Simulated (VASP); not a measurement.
# Co in VASP: notebook, part 2 of 2

VASP 6.6.1. The steps go on from the part before.

## Step 5: Single point, RPBE+D4, collinear spin, ferromagnetic start

This run uses another cell than the first one, of 10.57 Å³/atom.

Input file INCAR:

```
  PREC = Accurate
  ENCUT = 520
  EDIFF = 1E-7
  ISMEAR = -1
  SIGMA = 0.05
  LREAL = F
  LASPH = T
  NELM = 150
  ALGO = Fast
  ISIF = 2
  LWAVE = F
  LCHARG = F
  ISPIN = 2
  MAGMOM = 2 2
  LORBIT = 11
  LMAXMIX = 4
  GGA = RP
  IVDW = 13
  NBANDS = 20
```

Input file KPOINTS:

```
Automatic mesh
0
Gamma
  12 12 7
```

Input file POSCAR:

```
Co
1.0
    2.4729737145      0.0000000000      0.0000000000
   -1.2364868573      2.1416580597      0.0000000000
    0.0000000000      0.0000000000      3.9899824012
Co
2
Direct
    0.3333333333      0.6666666667      0.7500000143
    0.6666666667      0.3333333333      0.2499999857
```

Potentials or basis: VASP PAW PBE potentials, release 64 (Co).

Run with:

```console
cat potpaw_PBE.64/Co/POTCAR > POTCAR
mpirun -np 1 vasp_std > vasp.out
```

OUTCAR:

```text
PREC = Accurate
   ENCUT = 520
   EDIFF = 1E-7
   ISMEAR = -1
   LREAL = F
   LASPH = T
   NELM = 150
   ISIF = 2
   ISPIN = 2
   LORBIT = 11
   GGA = RP
   IVDW = 13

 ion  position               nearest neighbor table
   1  0.333  0.667  0.750-   2 2.45   2 2.45   2 2.45   2 2.45   2 2.45   2 2.45
   2  0.667  0.333  0.250-   1 2.45   1 2.45   1 2.45   1 2.45   1 2.45   1 2.45

  LATTYP: Found a hexagonal cell.
 ALAT       =     2.4729737145
 C/A-ratio  =     1.6134350227

  Lattice vectors:

 A1 = (   2.4729737145,   0.0000000000,   0.0000000000)
 A2 = (  -1.2364868573,   2.1416580597,   0.0000000000)
 A3 = (   0.0000000000,   0.0000000000,   3.9899824012)

Analysis of symmetry for initial positions (statically):
=====================================================================
 Subroutine PRICEL returns:
 Original cell was already a primitive cell.

 Routine SETGRP: Setting up the symmetry group for a
 hexagonal supercell.

 Subroutine GETGRP returns: Found 24 space group operations
 (whereof 12 operations were pure point group operations)
 out of a pool of 24 trial point group operations.

The static configuration has the point symmetry D_3d.
 The point group associated with its full space group is D_6h.

Analysis of symmetry for dynamics (positions and initial velocities):
=====================================================================
 Subroutine PRICEL returns:
 Original cell was already a primitive cell.

 Routine SETGRP: Setting up the symmetry group for a
 hexagonal supercell.

 Subroutine GETGRP returns: Found 24 space group operations
 (whereof 12 operations were pure point group operations)
 out of a pool of 24 trial point group operations.

The dynamic configuration has the point symmetry D_3d.
 The point group associated with its full space group is D_6h.

[... 151 lines left out ...]
 number of electron      17.9999985 magnetization       3.2111497

 Free energy of the ion-electron system (eV)
  ---------------------------------------------------
  ext. energy  EPLUGINS =         0.00000000
  ---------------------------------------------------
  free energy    TOTEN  =       -12.99355552 eV

  energy without entropy =      -12.97843135  energy(sigma->0) =      -12.98599343

 E-fermi :  10.7686     XC(G=0): -13.4515

 val. band max:       10.7670120082   @ k =   0.2500   0.0000   0.2857
 cond. band min:      10.7745147482   @ k =   0.4167   0.0833   0.4286
 fundamental gap:      0.0075027400
 Fermi energy:        10.7686253721

 spin component 1

 k-point     1 :       0.0000    0.0000    0.0000
  band No.  band energies     occupation
      1       1.7379      1.00000
      2       5.5142      1.00000
      3       8.1059      1.00000
      4       8.1157      1.00000
      5       8.1157      1.00000
      6       8.4421      1.00000
[... 541 lines left out ...]
     19      34.3433      0.00000
     20      35.9977      0.00000

 [... further k-points ...]

 spin component 2

 k-point     1 :       0.0000    0.0000    0.0000
  band No.  band energies     occupation
      1       1.6852      1.00000
      2       6.4647      1.00000
      3       9.7767      1.00000
      4       9.7882      1.00000
      5       9.7882      1.00000
      6      10.1724      0.99999
[... 541 lines left out ...]
     19      34.6838      0.00000
     20      36.2869      0.00000

 [... further k-points ...]

------------------------ aborting loop because EDIFF is reached ----------------------------------------

  DFT-D4 for vdW energy calculation

  Edisp (eV):   -1.71793

  FORCE on cell =-STRESS in cart. coord.  units (eV):
  Direction    XX          YY          ZZ          XY          YZ          ZX
  --------------------------------------------------------------------------------------
  -------------------------------------------------------------------------------------
  Total      -0.10044    -0.10044    -0.11763     0.00000     0.00000     0.00000
  in kB      -7.61493    -7.61493    -8.91827     0.00000     0.00000     0.00000
  external pressure =       -8.05 kB  Pullay stress =        0.00 kB

 VOLUME and BASIS-vectors are now :
 -----------------------------------------------------------------------------
  energy-cutoff  :      520.00
  volume of cell :       21.13
      direct lattice vectors                 reciprocal lattice vectors
     2.472973715  0.000000000  0.000000000     0.404371463  0.233463973  0.000000000
    -1.236486857  2.141658060  0.000000000     0.000000000  0.466927947  0.000000000
     0.000000000  0.000000000  3.989982401     0.000000000  0.000000000  0.250627672

 POSITION                                       TOTAL-FORCE (eV/Angst)
 -----------------------------------------------------------------------------------
     -0.00000      1.42777      2.99249        -0.000000      0.000000      0.000000
      1.23649      0.71389      0.99750         0.000000     -0.000000     -0.000000
 -----------------------------------------------------------------------------------
    total drift:                                0.000000     -0.000000     -0.000000

  FREE ENERGIE OF THE ION-ELECTRON SYSTEM (eV)
  ---------------------------------------------------
  free  energy   TOTEN  =       -14.7114903791 eV

  energy  without entropy=      -14.6963662152  energy(sigma->0) =      -14.70392830

 total charge

# of ion       s       p       d       tot
------------------------------------------
    1        0.502   0.547   7.279   8.328
    2        0.502   0.547   7.279   8.328
--------------------------------------------------
tot          1.005   1.094  14.557  16.655

 magnetization (x)

# of ion       s       p       d       tot
------------------------------------------
    1       -0.016  -0.059   1.698   1.623
    2       -0.016  -0.059   1.698   1.623
--------------------------------------------------
tot         -0.032  -0.117   3.395   3.246
```

OSZICAR:

```text
N       E                     dE             d eps       ncg     rms          rms(c)
DAV:   1     0.852317680173E+02    0.85232E+02   -0.81491E+03  6408   0.124E+03
DAV:   2    -0.103224067217E+02   -0.95554E+02   -0.85975E+02  6148   0.216E+02
DAV:   3    -0.147720825466E+02   -0.44497E+01   -0.42455E+01  6964   0.563E+01
DAV:   4    -0.148387457264E+02   -0.66663E-01   -0.66610E-01  7544   0.611E+00
DAV:   5    -0.148406017788E+02   -0.18561E-02   -0.18560E-02  7088   0.959E-01    0.150E+01
RMM:   6    -0.133284028272E+02    0.15122E+01   -0.62683E+00  7245   0.268E+01    0.684E+00
RMM:   7    -0.130412150805E+02    0.28719E+00   -0.64369E-01  7188   0.908E+00    0.425E+00
RMM:   8    -0.130063109657E+02    0.34904E-01   -0.26118E-02  8030   0.111E+00    0.193E+00
RMM:   9    -0.129933961509E+02    0.12915E-01   -0.72891E-03  8494   0.502E-01    0.470E-01
RMM:  10    -0.129934556843E+02   -0.59533E-04   -0.14603E-03  7976   0.334E-01    0.145E-01
RMM:  11    -0.129935429057E+02   -0.87221E-04   -0.54774E-04  9035   0.146E-01    0.457E-02
RMM:  12    -0.129935546612E+02   -0.11755E-04   -0.12963E-04  8938   0.632E-02    0.352E-02
RMM:  13    -0.129935598622E+02   -0.52010E-05   -0.19235E-05  8091   0.434E-02    0.196E-02
RMM:  14    -0.129935563736E+02    0.34886E-05   -0.91468E-06  8655   0.226E-02    0.517E-03
RMM:  15    -0.129935555469E+02    0.82672E-06   -0.34649E-06  9304   0.100E-02    0.129E-03
RMM:  16    -0.129935555157E+02    0.31147E-07   -0.35229E-07  6722   0.330E-03
   1 F= -.14711490E+02 E0= -.14703928E+02  d E =-.151242E-01  mag=     3.2111
```

stdout:

```text
POSCAR found type information on POSCAR Co
 POSCAR found :  1 types and       2 ions
 scaLAPACK will be used
 -----------------------------------------------------------------------------
|                                                                             |
|                                                                             |
|     You enforced a specific xc type in the INCAR file but a different       |
|     I HOPE YOU KNOW WHAT YOU ARE DOING!                                     |
|                                                                             |
 -----------------------------------------------------------------------------

 LDA part: xc-table for (Slater+PW92), standard interpolation
 POSCAR, INCAR and KPOINTS ok, starting setup
 FFT: planning ... GRIDC
 FFT: planning ... GRID_SOFT
 FFT: planning ... GRID
 WAVECAR not read
 entering main loop
WARNING in EDDRMM: call to ZHEGV failed, returncode =   8  4     19
WARNING in EDDRMM: call to ZHEGV failed, returncode =   8  4     20
 num prob WARNING in EDDRMM: call to ZHEGV failed, returncode =   8  4     20
```

Run time: 46 s. Hardware: 1 thread of Intel Xeon Platinum 8488C (Sapphire Rapids), shared host; peak memory 0.16 GiB.

Results:

* Free energy: -14.7115 eV
* Pressure: -0.8 GPa
* Net moment: 3.21 μB per cell
* Site moments: Co +1.62 μB
* Valence electrons inside the program's atomic spheres: Co 8.33
* Dispersion energy per atom: -0.859 eV

Levels at points of the mesh, in eV from the Fermi level:
Spin up:
```
           k point  band 7  band 8  band 9  band 10  band 11  band 12  band 13  band 14  band 15  band 16
(0.00, 0.00, 0.00)   -2.33   -1.98   -1.98    -0.83    -0.83    -0.04     6.64    22.17    25.05    25.05
(0.50, 0.00, 0.00)   -2.22   -0.70   -0.59    -0.54     1.36     3.45     9.94    10.65    12.98    14.36
```
Spin down:
```csv
k point,band 3,band 4,band 5,band 6,band 7,band 8,band 9,band 10,band 11,band 12
"(0.00, 0.00, 0.00)",-0.99,-0.98,-0.98,-0.60,-0.60,-0.18,-0.18,-0.16,1.09,1.09
"(0.50, 0.00, 0.00)",-3.36,-1.93,-1.16,-1.06,-0.62,1.23,1.37,1.40,2.62,4.43
```

Caveat: the PAW data sets were made with another functional, which shifts forces and pressure a little.

## Step 6: Single point, revPBE+D4, collinear spin, ferromagnetic start

This run uses another cell than the first one, of 10.55 Å³/atom.

Input file INCAR:

```
SYSTEM = Co
PREC = Accurate
ENCUT = 520
EDIFF = 1E-6
ISMEAR = -1
SIGMA = 0.05
LREAL = .False.
LASPH = .True.
NELM = 150
ALGO = Normal
ISIF = 2
LWAVE = .False.
LCHARG = .False.
ISPIN = 2
MAGMOM = 2 2
LORBIT = 11
LMAXMIX = 4
GGA = RE
IVDW = 13
NBANDS = 20
```

Input file KPOINTS:

```
Automatic mesh
0
Gamma
  12 12 7
  0 0 0
```

Input file POSCAR:

```
Co
1.0
    2.4721701278      0.0000000000      0.0000000000
   -1.2360850639      2.1409621332      0.0000000000
    0.0000000000      0.0000000000      3.9878890267
Co
2
Direct
    0.3333333333      0.6666666667      0.7500000097
    0.6666666667      0.3333333333      0.2499999903
```

Potentials or basis: VASP PAW PBE potentials, release 64 (Co).

Run with:

```console
cat potpaw_PBE.64/Co/POTCAR > POTCAR
mpirun -np 1 vasp_std > vasp.out
```

Wall time 38 s (1 thread of Intel Xeon Platinum 8488C (Sapphire Rapids), shared host); peak memory 0.16 GiB.

Results (log left out):

```yaml
Free_energy: -14.7215 eV
Pressure: -1.0 GPa
Net_moment: 3.20 μB per cell
Site_moments: Co +1.62 μB
Valence_electrons_inside_the_program's_atomic_spheres: Co 8.33
Dispersion_energy_per_atom: -0.750 eV
```

Stress tensor (GPa, compression positive):
```
-0.91  0.00  0.00
 0.00 -0.91  0.00
 0.00  0.00 -1.03
```

Levels at points of the mesh, in eV from the Fermi level:
Spin up:
| k point | band 9 | band 10 | band 11 | band 12 | band 13 | band 14 |
| --- | --- | --- | --- | --- | --- | --- |
| (0.00, 0.00, 0.00) | -1.96 | -0.81 | -0.81 | -0.04 | 6.65 | 22.18 |
| (0.50, 0.00, 0.00) | -0.57 | -0.53 | 1.37 | 3.46 | 9.95 | 10.65 |
Spin down:
```tsv
k point	band 3	band 4	band 5	band 6	band 7	band 8	band 9	band 10	band 11	band 12
(0.00, 0.00, 0.00)	-1.00	-0.99	-0.99	-0.60	-0.60	-0.18	-0.18	-0.14	1.09	1.09
(0.50, 0.00, 0.00)	-3.37	-1.92	-1.17	-1.06	-0.62	1.23	1.37	1.40	2.62	4.43
```

Caveat: the PAW data sets were made with another functional, which shifts forces and pressure a little.

## Step 7: Overview

```csv
level,potentials or basis,cell,gap on the mesh (eV),pressure (GPa),moment (μB),largest force (eV/Å)
LDA,"VASP PAW LDA potentials, release 64 (Co)","a = 2.536, b = 2.536, c = 4.143 Å, angles 90.0, 90.0, 120.0°, 2 atoms, atomic positions A",none,-27.1,3.23,0.23
PBEsol,"VASP PAW PBE potentials, release 64 (Co)","a = 2.536, b = 2.536, c = 4.143 Å, angles 90.0, 90.0, 120.0°, 2 atoms, atomic positions A",none,-19.6,3.34,0.26
PBEsol+D4,"VASP PAW PBE potentials, release 64 (Co)","a = 2.445, b = 2.445, c = 3.945 Å, angles 90.0, 90.0, 120.0°, 2 atoms, atomic positions B",none,-1.0,3.07,-
RPBE+D4,"VASP PAW PBE potentials, release 64 (Co)","a = 2.473, b = 2.473, c = 3.990 Å, angles 90.0, 90.0, 120.0°, 2 atoms, atomic positions B",none,-0.8,3.21,-
revPBE+D4,"VASP PAW PBE potentials, release 64 (Co)","a = 2.472, b = 2.472, c = 3.988 Å, angles 90.0, 90.0, 120.0°, 2 atoms, atomic positions B",none,-1.0,3.20,-
```

Alike in all rows: task single point; spin collinear, ferromagnetic start; k mesh 12 × 12 × 7; cutoff (eV) 520; smearing fermi-dirac 0.05 eV.

Caveats: the PAW data sets were made with another functional, which shifts forces and pressure a little (at least some runs); the cell stands under tension (at least some runs).

Absolute energies hang on the potentials; compare differences alone.
